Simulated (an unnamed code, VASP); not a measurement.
## Y2Sn2O: VASP beside the unnamed code

```
CELL_PARAMETERS angstrom
4.49878 0.00000 0.00000
0.00000 4.49878 0.00000
0.00000 0.00000 6.10246
ATOMIC_POSITIONS crystal
Y 0.00000 0.50000 0.50000
Y 0.50000 0.00000 0.50000
Sn 0.50000 0.50000 0.24000
Sn 0.50000 0.50000 0.76000
O 0.00000 0.00000 0.00000
```

Change from the starting cell: species swapped into the CeMg2Si2 type (P4/mmm, No. 123).

Alike in both runs: task relaxation of cell and atoms; functional PBE; k mesh 4 × 4 × 4; occupations gaussian, width 0.1 eV; no spin polarisation.

|  | VASP | unnamed code |
| --- | --- | --- |
| version | VASP 6.6.1 | unnamed code |
| potentials or method | VASP PAW PBE potentials, release 64 (Y_sv, Sn_d, O), cutoff 600 eV | scalar-relativistic, plane waves, PAW |
| valence electrons in the cell | 56 | 56 |

```tsv
	VASP	unnamed code	unnamed code less VASP
gap on the k mesh at the Fermi level, each at its own relaxed structure (eV)	none	none	-
relaxed volume (Å³/atom)	32.62	32.81	+0.184
relaxed cell length with the largest relative difference (Å)	5.439	5.457	+0.0178
```

A gap of «none» marks a metal or a gap that the smearing closes.

Noted on VASP's run: the volume moved by over 15 %.

Time and hardware:

- unnamed code: 56 s of wall time on 1 thread of an Arm Neoverse V2, started by `dft run input.yaml --threads 1 --pin off --max-ram 2048MiB --backend cpu --events-out ev --progress --plain --runs-dir out`.

Each run was timed once on a host shared with other jobs, which can slow it. The unnamed code's time covers its whole relaxation, of 12 steps. The unnamed code was a development build. These times show the scale of the cost.
